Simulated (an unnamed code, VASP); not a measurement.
**PtS2 in VASP and in the unnamed code**

Contents of POSCAR:

```
PtS2
1.0
    3.5526240934      0.0000000000      0.0000000000
   -1.7763120467      3.0766627150      0.0000000000
    0.0000000000      0.0000000000      5.1228306371
Pt S
1 2
Direct
    0.0000000000      0.0000000000      0.0000000000
    0.3333333333      0.6666666667      0.2392542165
    0.6666666667      0.3333333333      0.7607457835
```

The input INCAR.step1:

```
PREC = Accurate ; ENCUT = 520
EDIFF = 1E-5 ; ISMEAR = 0
SIGMA = 0.01 ; LREAL = False
LASPH = True ; NELM = 60
ALGO = Normal ; ISIF = 2
LWAVE = True ; GGA = PE
NBANDS = 18
```

Contents of INCAR.step2:

```
PREC = Accurate ; ENCUT = 520
EDIFF = 1E-7 ; ISMEAR = 0
SIGMA = 0.01 ; LREAL = False
LASPH = True ; NELM = 60
ALGO = Normal ; ISIF = 2
LWAVE = False ; LCHARG = True
GGA = PE ; LHFCALC = True
AEXX = 0.2 ; HFSCREEN = 0.3
PRECFOCK = Normal ; LELF = True
LVHAR = True ; ISTART = 1
NBANDS = 18
```

Contents of KPOINTS:

```
Automatic mesh
0
Gamma
  6 6 2
```

Input for the unnamed code:

```yaml
crystal:
  lattice:
    - [3.5526240934, 0.0, 0.0]
    - [-1.7763120467, 3.076662715, 0.0]
    - [0.0, 0.0, 5.1228306371]
  atoms:
    - { symbol: Pt, position: [0.0, 0.0, 0.0] }
    - { symbol: S, position: [0.3333333333, 0.6666666667, 0.2392542165] }
    - { symbol: S, position: [0.6666666667, 0.3333333333, 0.7607457835] }
kpoints:
  mp_grid: { grid: [6, 6, 2] }
hamiltonian:
  xc: { exchange: pbe, correlation: pbe, exx: { coeff: 0.2, omega: 0.3 } }
scf:
  occupations: { method: fixed }
  n_extra_bands: 4
output:
  forces: true
  stress: true
  eigenvalues: true
```

Alike in both runs: task single point; functional PBE-based screened hybrid with a share of 0.2 of exact exchange and HFSCREEN = 0.3; k mesh 6 × 6 × 2; no spin polarisation.

```csv
,VASP,unnamed code
version,VASP 6.6.1,unnamed code
potentials or method,"VASP PAW PBE potentials, release 64 (Pt, S)",plane waves
plane-wave cutoff (eV),520,420
occupations,"gaussian, width 0.01 eV",fixed
valence electrons in the cell,22,30
```

VASP gave:

| Property | Result |
| --- | --- |
| gap on the k mesh at the Fermi level (eV) | 1.17 |
| pressure (GPa) | -0.1 |
| traceless stress, the component that is largest in VASP (GPa) | 0.49 |
| rms of the force components (eV/Å) | 0.132 |

**Question.** Which values does the unnamed code return?

**Answer.** gap on the k mesh at the Fermi level (eV): 1.19; pressure (GPa): 0.3; traceless stress, the component that is largest in VASP (GPa): 0.39; rms of the force components (eV/Å): 0.117.

VASP's potentials were made for PBE, not for PBE-based screened hybrid. Atom by atom the forces differ by 0.015 eV/Å (rms over components). VASP's potentials hold 22 valence electrons a cell and the unnamed code's 30, so a difference there can come from the potentials and not from the codes. The unnamed code's warnings: stress exchange threshold loose, stress scf threshold loose.

The k mesh is coarse, so the values compare programs but aren't converged. Neither program's run includes spin-orbit coupling.

Cost of the runs:

- unnamed code: 15 s of wall time on 4 threads of an Arm Neoverse N1, started by `dft run input.yaml --threads 4 --pin off --max-ram 3686MiB --backend cpu --events-out ev --progress --plain --runs-dir out`.

Each time is that of a single run on a shared host, so it is rough. A time includes anything else that the run computed. The unnamed code was a development build.
